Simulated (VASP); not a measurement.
# PmSe (Fm-3m) in VASP: single point with PBE

Aim: the single point of PmSe with PBE.

Program: VASP 6.6.1. These are calculated values, not measurements. Logs are shortened: lines on timing, memory, paths and dates and some standing lists are left out, and cuts for length are marked.

**1. The cell of the first run**

Symmetry: Fm-3m, No. 225, cubic system. The conventional cell has a = 5.939 Å, b = 5.939 Å, c = 5.939 Å, α = 90.00°, β = 90.00°, γ = 90.00°. Within 3.9 Å of Pm (site symmetry m-3m) lie 6 Se at 2.97 Å. Within 3.9 Å of Se (site symmetry m-3m) lie 6 Pm at 2.97 Å.

**2. Single point, PBE, collinear spin, ferromagnetic start**

The input, INCAR:

```
ALGO = Normal
EDIFF = 1E-6
ENCUT = 600
GGA = PE
GGA_COMPAT = F
ISIF = 2
ISMEAR = -1
ISPIN = 2
LASPH = T
LCHARG = F
LMAXMIX = 6
LORBIT = 11
LREAL = F
LWAVE = F
MAGMOM = 5.5 0
NBANDS = 22
NELM = 200
PREC = Accurate
SIGMA = 0.05
```

The input, KPOINTS:

```
k-points
0
Gamma
  8 8 8
```

The input, POSCAR:

```
PmSe
1.0
    0.0000000000      2.9695369900      2.9695369900
    2.9695369900      0.0000000000      2.9695369900
    2.9695369900      2.9695369900      0.0000000000
Pm Se
1 1
Direct
    0.5000000000      0.5000000000      0.5000000000
    0.0000000000      0.0000000000      0.0000000000
```

Potentials or basis: VASP PAW PBE potentials, release 64 (Pm, Se).

Started as:

```bash
$ cat potpaw_PBE.64/Pm/POTCAR potpaw_PBE.64/Se/POTCAR > POTCAR
$ mpirun -np 1 vasp_std > vasp.out
```

OUTCAR:

```text
EDIFF = 1E-6
   ENCUT = 600
   GGA = PE
   ISIF = 2
   ISMEAR = -1
   ISPIN = 2
   LASPH = T
   LORBIT = 11
   LREAL = F
   NELM = 200
   PREC = Accurate

 ion  position               nearest neighbor table
   1  0.500  0.500  0.500-   2 2.97   2 2.97   2 2.97   2 2.97   2 2.97   2 2.97
   2  0.000  0.000  0.000-   1 2.97   1 2.97   1 2.97   1 2.97   1 2.97   1 2.97

  LATTYP: Found a face centered cubic cell.
 ALAT       =     5.9390739800

  Lattice vectors:

 A1 = (   0.0000000000,   2.9695369900,   2.9695369900)
 A2 = (   2.9695369900,   0.0000000000,   2.9695369900)
 A3 = (   2.9695369900,   2.9695369900,   0.0000000000)

Analysis of symmetry for initial positions (statically):
=====================================================================
 Subroutine PRICEL returns:
 Original cell was already a primitive cell.

 Routine SETGRP: Setting up the symmetry group for a
 face centered cubic supercell.

 Subroutine GETGRP returns: Found 48 space group operations
 (whereof 48 operations were pure point group operations)
 out of a pool of 48 trial point group operations.

The static configuration has the point symmetry O_h .

Analysis of symmetry for dynamics (positions and initial velocities):
=====================================================================
 Subroutine PRICEL returns:
 Original cell was already a primitive cell.

 Routine SETGRP: Setting up the symmetry group for a
 face centered cubic supercell.

 Subroutine GETGRP returns: Found 48 space group operations
 (whereof 48 operations were pure point group operations)
 out of a pool of 48 trial point group operations.

The dynamic configuration has the point symmetry O_h .

Analysis of structural, dynamic, and magnetic symmetry:
=====================================================================
 Subroutine PRICEL returns:
 Original cell was already a primitive cell.

 Routine SETGRP: Setting up the symmetry group for a
 face centered cubic supercell.

 Subroutine GETGRP returns: Found 48 space group operations
 (whereof 48 operations were pure point group operations)
 out of a pool of 48 trial point group operations.

The overall configuration has the point symmetry O_h .

 Subroutine INISYM returns: Found 48 space group operations
 (whereof 48 operations are pure point group operations),
 and found     1 'primitive' translations

[... 115 lines left out ...]
  volume/ion in A,a.u.               =      26.19       176.71
  Fermi-wavevector in a.u.,A,eV,Ry     =   1.207209  2.281295 19.828505  1.457354
  Thomas-Fermi vector in A             =   2.342854
   LORBIT       =     11    0 simple, 1 ext, 2 COOP (PROOUT), +10 PAW based schemes
   GGA     = PE    functional components
   LHFCALC =     F    Hartree Fock is set to
   AEXX    =    0.0000 exact exchange contribution
   IVDW    =     0    specifies the selected vdW correction
   LEPSILON=     F    determine dielectric tensor
   LRPA    =     F    only Hartree local field effects (RPA)
 spin polarized calculation
  energy-cutoff  :      600.00
  volume of cell :       52.37
 maximum number of plane-waves:      1807
 NGX is ok and might be reduce to    36

 number of electron      21.0000002 magnetization       4.8209107

 Free energy of the ion-electron system (eV)
  ---------------------------------------------------
  ext. energy  EPLUGINS =         0.00000000
  ---------------------------------------------------
  free energy    TOTEN  =       -15.30531488 eV

  energy without entropy =      -15.24074726  energy(sigma->0) =      -15.27303107

 E-fermi :   6.5332     XC(G=0): -10.0746

 val. band max:        6.5328668860   @ k =  -0.3750   0.2500   0.0000
 cond. band min:       6.5339650065   @ k =   0.3750   0.2500   0.1250
 fundamental gap:      0.0010981204
 Fermi energy:         6.5331868913

 spin component 1

 k-point     1 :       0.0000    0.0000    0.0000
  band No.  band energies     occupation
      1     -32.2639      1.00000
      2     -12.6373      1.00000
      3     -12.6373      1.00000
      4     -12.6373      1.00000
      5      -7.4966      1.00000
      6       3.9057      1.00000
[... 589 lines left out ...]
     21      12.8103      0.00000
     22      14.5202      0.00000

 [... further k-points ...]

 spin component 2

 k-point     1 :       0.0000    0.0000    0.0000
  band No.  band energies     occupation
      1     -30.1592      1.00000
      2     -11.1033      1.00000
      3     -11.1033      1.00000
      4     -11.1033      1.00000
      5      -7.4754      1.00000
      6       4.0895      1.00000
[... 589 lines left out ...]
     21      13.5873      0.00000
     22      15.2787      0.00000

 [... further k-points ...]

------------------------ aborting loop because EDIFF is reached ----------------------------------------

  FORCE on cell =-STRESS in cart. coord.  units (eV):
  Direction    XX          YY          ZZ          XY          YZ          ZX
  --------------------------------------------------------------------------------------
  -------------------------------------------------------------------------------------
  Total        0.9843320      0.9843320      0.9843320      0.0000000     -0.0000000      0.0000000
  in kB       30.1131346     30.1131346     30.1131346      0.0000000     -0.0000000      0.0000000
  external PRESSURE =      30.1131346 kB  Pullay stress =       0.0000000 kB

 VOLUME and BASIS-vectors are now :
 -----------------------------------------------------------------------------
  energy-cutoff  :      600.00
  volume of cell :       52.37
      direct lattice vectors                 reciprocal lattice vectors
     0.000000000  2.969536990  2.969536990    -0.168376417  0.168376417  0.168376417
     2.969536990  0.000000000  2.969536990     0.168376417 -0.168376417  0.168376417
     2.969536990  2.969536990  0.000000000     0.168376417  0.168376417 -0.168376417

 POSITION                                       TOTAL-FORCE (eV/Angst)
 -----------------------------------------------------------------------------------
      2.96954      2.96954      2.96954        -0.000000     -0.000000     -0.000000
      0.00000      0.00000      0.00000         0.000000      0.000000      0.000000
 -----------------------------------------------------------------------------------
    total drift:                                0.000000      0.000000      0.000000

  FREE ENERGIE OF THE ION-ELECTRON SYSTEM (eV)
  ---------------------------------------------------
  free  energy   TOTEN  =       -15.3053148768 eV

  energy  without entropy=      -15.2407472574  energy(sigma->0) =      -15.27303107

 total charge

# of ion       s       p       d       f       tot
--------------------------------------------------
    1        2.001   5.558   0.415   4.455  12.429
    2        1.435   2.478   0.028   0.000   3.941
--------------------------------------------------
tot          3.436   8.037   0.443   4.455  16.370

 magnetization (x)

# of ion       s       p       d       f       tot
--------------------------------------------------
    1       -0.017   0.006   0.093   4.403   4.484
    2       -0.007  -0.068   0.014   0.000  -0.061
--------------------------------------------------
tot         -0.024  -0.061   0.106   4.403   4.423
```

stdout:

```text
POSCAR found type information on POSCAR PmSe
 POSCAR found :  2 types and       2 ions
 scaLAPACK will be used
 LDA part: xc-table for (Slater+PW92), standard interpolation
 POSCAR, INCAR and KPOINTS ok, starting setup
 FFT: planning ... GRIDC
 FFT: planning ... GRID_SOFT
 FFT: planning ... GRID
 WAVECAR not read
 entering main loop
```

Run time: 1.7 min. Hardware: 1 thread of Intel Xeon 8481C, shared host; peak memory 0.29 GiB.

Results:

```
Free energy                                           : -15.3053 eV
Pressure                                              : 3.0 GPa
Net moment                                            : 4.82 μB per cell
Site moments                                          : Pm +4.48; Se -0.06 μB
Valence electrons inside the program's atomic spheres : Pm 12.43; Se 3.94
```

Levels at points of the mesh, in eV from the Fermi level:
Spin up:
```csv
k point,band 11,band 12,band 13,band 14,band 15,band 16
"(0.00, 0.00, 0.00)",-0.45,0.10,0.54,0.54,0.54,0.60
"(0.50, 0.00, 0.00)",-0.44,-0.17,-0.01,-0.01,0.30,3.01
"(0.50, 0.50, 0.00)",-0.41,-0.41,-0.06,0.20,0.20,0.34
```
Spin down:
```
           k point  band 5  band 6  band 7  band 8  band 9  band 10  band 11  band 12
(0.00, 0.00, 0.00)  -14.01   -2.44   -2.44   -2.44    1.24     1.24     1.24     1.77
(0.50, 0.00, 0.00)  -12.76   -5.40   -3.93   -3.93    2.03     2.74     2.85     2.85
(0.50, 0.50, 0.00)  -13.69   -3.67   -2.81   -2.81   -0.77     2.61     2.80     3.00
```

Caveat: the magnetic or orbital state may not be the lowest; the cell stands under pressure; spin-orbit coupling is left out, which moves the levels of the heavy elements; semilocal functionals describe open f shells poorly, which spoils levels, moments and volumes. With open d or f shells a metallic result of PBE can be an artefact of self-interaction; +U or a hybrid may open a gap.
